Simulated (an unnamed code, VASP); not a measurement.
**ZrF2: VASP beside the unnamed code**

```
Zr F
1.0
     3.31800    0.00000    0.00000
    -1.65900    2.87347    0.00000
     0.00000    0.00000    4.96564
Zr F
1 2
Direct
  0.33333 0.66667 0.13947
  0.00000 0.00000 0.00000
  0.33333 0.66667 0.54969
```

Alike in both runs: task single point; functional PBE; dispersion D3(BJ); k mesh 6 × 6 × 4; occupations gaussian, width 0.1 eV; no spin polarisation.

|  | VASP | unnamed code |
| --- | --- | --- |
| version | VASP 6.6.1 | unnamed code |
| potentials or method | VASP PAW PBE potentials, release 64 (Zr_sv, F), cutoff 520 eV | scalar-relativistic, plane waves, PAW |
| valence electrons in the cell | 26 | 26 |

|  | VASP | unnamed code | unnamed code less VASP |
| --- | --- | --- | --- |
| gap on the k mesh at the Fermi level (eV) | 0.55 | 0.54 | -0.002 |
| least direct gap on the mesh (eV) | 0.76 | 0.76 | -0.002 |
| pressure (GPa) | 12.9 | 12.6 | -0.25 |
| traceless stress, the component that is largest in VASP (GPa) | -21.90 | -21.88 | +0.024 |
| rms of the force components (eV/Å) | 1.837 | 1.838 | +0.0005 |

Atom by atom the forces differ by 0.027 eV/Å (rms over components).

How long it took:

|  | VASP | unnamed code |
| --- | --- | --- |
| wall time | not given | 2.2 s |
| run on | 1 core | 1 thread |
| processor | Intel Xeon Platinum 8488C (Sapphire Rapids) | Arm Neoverse V1 |
| launch command | `mpirun -np 1 vasp_std > vasp.out` | `dft run input.yaml --threads 1 --pin off --max-ram 2048MiB --backend cpu --events-out ev --progress --plain --runs-dir out` |

Each time is that of a single run on a host shared with other jobs, which can slow it. A run may also have computed things that aren't shown. The unnamed code was a development build. These times show the scale of the cost.
